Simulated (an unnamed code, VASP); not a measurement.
## Two plane-wave programs on MoI3

```
Mo I
1.0
     5.81509    0.00000    0.00000
     0.00000    5.81509    5.81509
     0.00000    0.00000   11.63018
Mo I
2 6
Direct
  0.00000 0.00000 0.00000
  0.00000 0.00000 0.50000
  0.50000 0.00000 0.00000
  0.00000 0.00000 0.25000
  0.00000 0.50000 0.75000
  0.50000 0.00000 0.50000
  0.00000 0.00000 0.75000
  0.00000 0.50000 0.25000
```

Alike in both runs: task single point; functional PBE; k mesh 6 × 6 × 3; occupations gaussian, width 0.05 eV; collinear spin; Hubbard terms Mo d U = 4.4 eV.

|  | VASP | unnamed code |
| --- | --- | --- |
| version | VASP 6.6.1 | unnamed code |
| potentials or method | VASP PAW PBE potentials, release 64 (Mo_sv, I) | scalar-relativistic, plane waves, PAW |
| plane-wave cutoff (eV) | 520 | 420 |
| valence electrons in the cell | 70 | 130 |

The unnamed code gave:

- gap on the k mesh at the Fermi level (eV): none
- pressure (GPa): -0.4
- net moment per atom (μB): 0.00
- size of the moment on the site where the two differ most (μB): 0.06

Q: Which values does VASP return?

A: gap on the k mesh at the Fermi level (eV): none; pressure (GPa): -0.8; net moment per atom (μB): 0.00; size of the moment on the site where the two differ most (μB): 0.02.

Site moments also hang on the region over which each program counts them. The programs project onto different local orbitals, so the same U acts differently, and such runs can settle in different states. A gap of «none» marks a metal or a gap that the smearing closes. VASP's potentials hold 70 valence electrons a cell and the unnamed code's 130, so a difference there can come from the potentials and not from the codes. The unnamed code's warnings: filled band counts differ across k points.

Spin-orbit coupling is off throughout.

Time and hardware:

- unnamed code: 67 s of wall time on 2 threads of an Arm Neoverse V2, started by `dft run input.yaml --threads 2 --pin off --max-ram 2662MiB --backend cpu --events-out ev --progress --plain --runs-dir out`.

Each time is that of a single run on a host shared with other jobs, which can slow it. A run may also have computed things that aren't shown. The unnamed code was a development build. These times show the scale of the cost.
